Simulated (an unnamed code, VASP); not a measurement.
# Ti2O: VASP beside the unnamed code

```xyz
3
Lattice="2.9825 0.0000 0.0000 -1.4912 2.5829 0.0000 0.0000 0.0000 4.7710" Properties=species:S:1:pos:R:3 pbc="T T T"
Ti    1.4912    0.8610    1.2481
Ti    0.0000    1.7219    3.5229
O     0.0000    0.0000    0.0000
```

Change from the starting cell: equal strain along all axes, cell held, atoms relaxed: +1.0 %.

Alike in both runs: functional PBEsol; k mesh 24 × 24 × 12; occupations gaussian, width 0.1 eV; no spin polarisation.

The unnamed code relaxed the structure, and its values are those at the end. VASP's run is a single point on that final structure, the one shown.

|  | VASP | unnamed code |
| --- | --- | --- |
| version | VASP 6.6.1 | unnamed code |
| potentials or method | VASP PAW PBE potentials, release 64 (Ti_sv, O) | scalar-relativistic, plane waves, PAW |
| plane-wave cutoff (eV) | 520 | 420 |
| valence electrons in the cell | 30 | 30 |

VASP gave:

| Item | Value |
| --- | --- |
| gap on the k mesh at the Fermi level (eV) | none |
| pressure (GPa) | -5.2 |
| rms of the force components (eV/Å) | 0.020 |

**Question.** Estimate the unnamed code's values.

**Answer.** gap on the k mesh at the Fermi level (eV): none; pressure (GPa): -5.5; rms of the force components (eV/Å): 0.000.

VASP's potentials were made for PBE, not for PBEsol. A gap of «none» marks a metal or a gap that the smearing closes. The unnamed code's warnings: stress scf threshold loose.

Cost of the runs:

|  | VASP | unnamed code |
| --- | --- | --- |
| wall time | not given | 66 s |
| run on | 1 core | 1 thread |
| processor | Intel Xeon Platinum 8259CL (Skylake/Cascade Lake) | Arm Neoverse V2 |
| launch command | `mpirun -np 1 vasp_std > vasp.out` | `dft run input.yaml --threads 1 --pin off --max-ram 2560MiB --backend cpu --events-out ev --progress --plain --runs-dir out` |

Each time is that of a single run on a host shared with other jobs, which can slow it. The unnamed code's time covers its whole relaxation, of 3 steps. The unnamed code was a development build.
